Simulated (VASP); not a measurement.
MgS: single point with PBE

The system is MgS.

```
Mg S
1.0
     3.68566    0.00000    0.00000
     0.00000    3.68566    0.00000
     0.00000    0.00000    5.24121
Mg S
2 2
Direct
  0.00000 0.00000 0.00000
  0.50000 0.50000 0.50000
  0.50000 0.50000 0.00000
  0.00000 0.00000 0.50000
```

```json
{"Program": "VASP 6.6.1", "Task": "single point", "Functional": "PBE", "Potentials or basis": "VASP PAW PBE potentials, release 64 (Mg, S)", "Cutoff": "600 eV", "k mesh": "6 × 6 × 4", "Occupations": "gaussian, width 0.02 eV", "Spin": "no spin polarisation"}
```

- Pressure: 0.1 GPa
- Band gap on the k mesh: 2.73 eV

Stress tensor (GPa, compression positive):
```
 0.27  0.00  0.00
 0.00  0.27  0.00
 0.00  0.00 -0.31
```

Levels at points of the mesh, in eV from the valence-band top:
| k point | band 6 | band 7 | band 8 | band 9 | band 10 | band 11 |
| --- | --- | --- | --- | --- | --- | --- |
| (0.00, 0.00, 0.00) | -0.02 | -0.02 | 0.00 | 2.75 | 3.61 | 4.42 |
| (0.50, 0.00, 0.00) | -2.30 | -0.62 | -0.62 | 5.67 | 5.67 | 7.48 |
| (0.50, 0.50, 0.00) | -1.71 | -1.66 | -1.66 | 2.73 | 2.73 | 4.41 |
| (0.00, 0.00, 0.50) | -0.96 | -0.96 | -0.96 | 4.93 | 4.93 | 5.64 |
| (0.50, 0.00, 0.50) | -0.60 | -0.59 | -0.59 | 4.52 | 4.52 | 6.85 |
| (0.50, 0.50, 0.50) | -3.21 | -2.32 | -2.32 | 5.16 | 5.16 | 7.90 |

Wall time 43 s on 1 thread of Intel Xeon 8481C (shared host), peak memory 0.2 GiB.

A k mesh can miss the band edges.
